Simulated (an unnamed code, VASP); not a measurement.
## PbI2 in VASP and in the unnamed code

INCAR

```
SYSTEM = PbI2
ALGO     = Normal         ! electronic algorithm
EDIFF    = 1E-6           ! SCF threshold, eV
ENCUT    = 500            ! plane-wave cutoff, eV
GGA      = PE             ! functional
GGA_COMPAT= .FALSE.      
ISIF     = 2              ! what is computed and relaxed
ISMEAR   = 0              ! smearing method
LASPH    = .TRUE.         ! aspherical terms in the spheres
LCHARG   = .FALSE.        ! write CHGCAR
LREAL    = .FALSE.        ! projectors in reciprocal space
LWAVE    = .FALSE.        ! write WAVECAR
NBANDS   = 21             ! bands
NELM     = 120            ! most SCF steps
PREC     = Accurate       ! precision mode
SIGMA    = 0.01           ! smearing width, eV
```

Contents of KPOINTS:

```
k-points
0
G
  4 4 3
  0 0 0
```

Contents of POSCAR:

```
PbI2
1.0
    4.5550000000      0.0000000000      0.0000000000
   -2.2775000000      3.9447460000      0.0000000000
    0.0000000000      0.0000000000      6.9770000000
Pb I
1 2
Direct
    0.0000000000      0.0000000000      0.0000000000
    0.3365021052      0.6730042103      0.2650000000
    0.6666666667      0.3333333333      0.7350000000
```

Input for the unnamed code:

```yaml
crystal:
  lattice:
    - [4.555, 0.0, 0.0]
    - [-2.2775, 3.944746, 0.0]
    - [0.0, 0.0, 6.977]
  atoms:
    - { symbol: Pb, position: [0.0, 0.0, 0.0] }
    - { symbol: I, position: [0.33650210516300244, 0.6730042103260049, 0.265] }
    - { symbol: I, position: [0.6666666666666666, 0.3333333333333333, 0.735] }
basis:
  ecutwfc: 462.593566181796
kpoints:
  mp_grid:
    grid: [4, 4, 3]
hamiltonian:
  xc: pbe
scf:
  occupations:
    method: fixed
output:
  forces: true
```

Alike in both runs: task single point; functional PBE; k mesh 4 × 4 × 3; no spin polarisation.

|  | VASP | unnamed code |
| --- | --- | --- |
| version | VASP 6.6.1 | unnamed code |
| potentials or method | VASP PAW PBE potentials, release 64 (Pb_d, I), cutoff 500 eV | plane waves, PAW |
| occupations | gaussian, width 0.01 eV | fixed |
| valence electrons in the cell | 28 | 48 |

|  | VASP | unnamed code | unnamed code less VASP |
| --- | --- | --- | --- |
| rms of the force components (eV/Å) | 0.087 | 0.087 | +0.0002 |

Atom by atom the forces differ by 0.000 eV/Å (rms over components). VASP's potentials hold 28 valence electrons a cell and the unnamed code's 48, so a difference there can come from the potentials and not from the codes.

Neither program's run includes spin-orbit coupling.
